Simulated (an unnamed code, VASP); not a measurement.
Two plane-wave programs on Al2Cu

```
Cu Al
1.0
     4.87705    0.00000    0.00000
     1.19478    4.72844    0.00000
     0.00000    0.00000   25.93812
Cu Al
6 12
Direct
  0.91521 0.91534 0.29401
  0.70892 0.70728 0.36325
  0.51109 0.50583 0.43502
  0.31812 0.30522 0.50671
  0.12006 0.11235 0.57951
  0.90964 0.91314 0.65193
  0.37123 0.03758 0.30552
  0.24616 0.55548 0.34762
  0.84716 0.18169 0.37350
  0.36322 0.03877 0.42140
  0.97786 0.64786 0.44690
  0.85425 0.15855 0.49300
  0.46558 0.77113 0.52094
  0.97887 0.64692 0.56699
  0.58844 0.26632 0.58975
  0.45037 0.77567 0.64155
  0.02176 0.39279 0.66633
  0.54557 0.26159 0.69696
```

Alike in both runs: functional PBEsol; k mesh 7 × 7 × 1; occupations gaussian, width 0.1 eV; no spin polarisation.

The unnamed code relaxed the structure, and its values are those at the end. VASP's run is a single point on that final structure, the one shown.

|  | VASP | unnamed code |
| --- | --- | --- |
| version | VASP 6.6.1 | unnamed code |
| potentials or method | VASP PAW PBE potentials, release 64 (Cu, Al) | scalar-relativistic, plane waves, PAW |
| plane-wave cutoff (eV) | 520 | 420 |
| valence electrons in the cell | 102 | 150 |

|  | VASP | unnamed code | unnamed code less VASP |
| --- | --- | --- | --- |
| gap on the k mesh at the Fermi level (eV) | none | none | - |
| rms of the force components (eV/Å) | 0.009 | 0.002 | -0.0066 |

VASP's potentials were made for PBE, not for PBEsol. A gap of «none» marks a metal or a gap that the smearing closes. VASP's potentials hold 102 valence electrons a cell and the unnamed code's 150, so a difference there can come from the potentials and not from the codes. The unnamed code's warnings: xc potential rough in thin density.

How long it took:

|  | unnamed code | VASP |
| --- | --- | --- |
| wall time | 296 s | not given |
| run on | 2 threads | 1 core |
| processor | Intel Xeon 6975P-C (Granite Rapids) | Intel Xeon 8259CL |
| launch command | `dft run input.yaml --threads 2 --pin off --max-ram 5120MiB --backend cpu --events-out ev --progress --plain --runs-dir out` | `mpirun -np 1 vasp_std > vasp.out` |

Each time is that of a single run on a shared host, so it is rough. The unnamed code's time covers its whole relaxation, of 5 steps. The unnamed code was a development build. These times show the scale of the cost.
